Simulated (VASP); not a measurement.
## Ga16N16O (a cell with a defect): single point with PBE

Ga16N16O (a cell with a defect):

```xyz
33
Lattice="6.4372 0.0000 0.0000 -3.2186 5.5748 0.0000 0.0000 0.0000 10.4871" Properties=species:S:1:pos:R:3 pbc="T T T"
Ga    1.5227    0.8932    2.5815
Ga   -0.0904    1.8376    5.2297
Ga    1.5616    0.8742    7.7115
Ga   -0.2070    1.9588   10.6228
Ga   -0.0395    3.7068    2.7177
Ga   -1.6937    4.6188    5.2269
Ga   -0.0524    3.6662    7.8696
Ga   -1.6681    4.4428   10.6474
Ga    4.7383    0.8968    2.6659
Ga    3.1339    1.8367    5.2356
Ga    4.7755    0.9069    7.8595
Ga    3.2747    1.9236   10.4765
Ga    3.1301    3.6638    2.6761
Ga    1.5315    4.6301    5.2944
Ga    3.1745    3.6796    7.8613
Ga    1.5868    4.6537   10.5034
N     1.5259    0.9061    4.5907
N    -0.1212    1.8817    2.0948
N     1.8337    1.2783    9.5052
N    -0.0726    1.8260    7.1917
N    -0.0606    3.7072    4.6573
N    -1.6752    4.5500    2.1034
N    -0.0472    3.7484    9.8753
N    -1.6610    4.5801    7.1889
N     4.7376    0.8966    4.6230
N     3.1484    1.8293    1.9689
N     4.8176    0.9289    9.8440
N     3.1868    1.8403    7.1854
N     3.1220    3.6929    4.6274
N     1.5493    4.6247    1.9986
N     3.2032    3.7614    9.8252
N     1.5535    4.6143    7.2643
O     1.1354    0.6676    0.1726
```

```yaml
Program: VASP 6.6.1
Task: single point
Functional: PBE
Potentials_or_basis: VASP PAW PBE potentials, release 64 (Ga_d, N, O)
Cutoff: 520 eV
k_mesh: 1 × 1 × 1, shifted
Occupations: fermi-dirac, width 0.01 eV
Spin: no spin polarisation
Dipole_correction: no
Further_INCAR_settings: LREAL = Auto; ALGO = Normal; EDIFF = 1e-06; NBANDS = 169; ISYM = -1
```

The pressure is 4.9 GPa. The largest force is 0.226 eV/Å. The band gap on the k mesh is 3.04 eV.

Forces on the atoms (eV/Å):
```
Ga  -0.005  0.002 -0.012
Ga  -0.001  0.005 -0.005
Ga   0.004  0.010  0.032
Ga  -0.020  0.007 -0.003
Ga  -0.006 -0.001  0.004
Ga   0.002 -0.002 -0.006
Ga   0.000  0.000 -0.006
Ga   0.004 -0.033 -0.012
Ga   0.001  0.003  0.002
Ga   0.001  0.002 -0.001
Ga   0.000  0.004 -0.002
Ga  -0.024  0.000 -0.033
Ga   0.006  0.006  0.006
Ga  -0.002  0.001 -0.006
Ga  -0.001  0.000  0.002
Ga   0.007  0.002 -0.001
N    0.000  0.004  0.000
N   -0.002  0.012 -0.001
N    0.059  0.079 -0.121
N    0.001  0.000  0.004
N    0.004  0.003 -0.006
N    0.006 -0.010  0.021
N    0.005  0.000 -0.004
N    0.002  0.004  0.001
N    0.000  0.001 -0.008
N    0.001  0.002 -0.006
N   -0.001  0.010 -0.003
N    0.002  0.003 -0.002
N   -0.002  0.001 -0.007
N   -0.001  0.002 -0.001
N    0.004  0.003 -0.008
N    0.003  0.003  0.001
O   -0.045 -0.125  0.183
```

Stress tensor (GPa, compression positive):
```
 5.56 -1.21 -0.47
-1.21  2.75  0.00
-0.47  0.00  6.44
```

Levels at points of the mesh, in eV from the valence-band top:
| k point | band 144 | band 145 | band 146 | band 147 | band 148 | band 149 | band 150 | band 151 |
| --- | --- | --- | --- | --- | --- | --- | --- | --- |
| (0.25, 0.25, 0.25) | -1.50 | -1.43 | -0.72 | 0.00 | 3.04 | 3.71 | 3.80 | 4.06 |

Wall time 3.2 min on 1 thread of Intel(R) Xeon(R) Platinum 8488C (Sapphire Rapids) (shared host), peak memory 0.44 GiB.
